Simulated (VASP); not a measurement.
## CdHgSe2: single point with LDA

The system is CdHgSe2.

```
Cd Hg Se
1.0
     2.13541    1.23288    6.95914
    -2.13541    1.23288    6.95914
     0.00000   -2.46576    6.95914
Cd Hg Se
1 1 2
Direct
  0.50052 0.50052 0.50052
  0.99978 0.99978 0.99978
  0.87407 0.87407 0.87407
  0.37563 0.37563 0.37563
```

```json
{
  "Program": "VASP 6.6.1",
  "Task": "single point",
  "Functional": "LDA",
  "Potentials or basis": "VASP PAW LDA potentials, release 64 (Cd, Hg, Se)",
  "Cutoff": "520 eV",
  "k mesh": "12 × 12 × 12",
  "Occupations": "gaussian, width 0.1 eV",
  "Spin": "no spin polarisation",
  "Dipole correction": "no",
  "Further INCAR settings": "ALGO = Normal; EDIFF = 1e-07; NBANDS = 26"
}
```

The pressure is 0.5 GPa, the largest force is 0.015 eV/Å and the band gap on the k mesh is zero (filled and empty bands touch).

Forces in eV/Å, atoms in the order of the input:
```
Cd   0.000  0.000 -0.004
Hg   0.000  0.000  0.002
Se   0.000  0.000 -0.012
Se   0.000  0.000  0.015
```

Levels at points of the mesh, in eV from the Fermi level:
```csv
k point,band 16,band 17,band 18,band 19,band 20,band 21
"(0.00, 0.00, 0.00)",-0.51,-0.11,-0.08,-0.08,1.55,5.45
"(0.50, 0.00, 0.00)",-2.32,-1.84,-1.60,2.80,3.17,4.51
"(0.50, 0.50, 0.00)",-2.31,-1.02,-1.02,1.40,2.70,3.13
"(0.50, 0.50, 0.50)",-0.82,-0.40,-0.40,1.13,1.74,5.28
```

Run time: 9.9 min on 1 thread of Intel(R) Xeon(R) 6975P-C (Granite Rapids), with other jobs on the host, peak memory 0.76 GiB.

Caveat: spin-orbit coupling is left out, which moves the levels of the heavy elements.
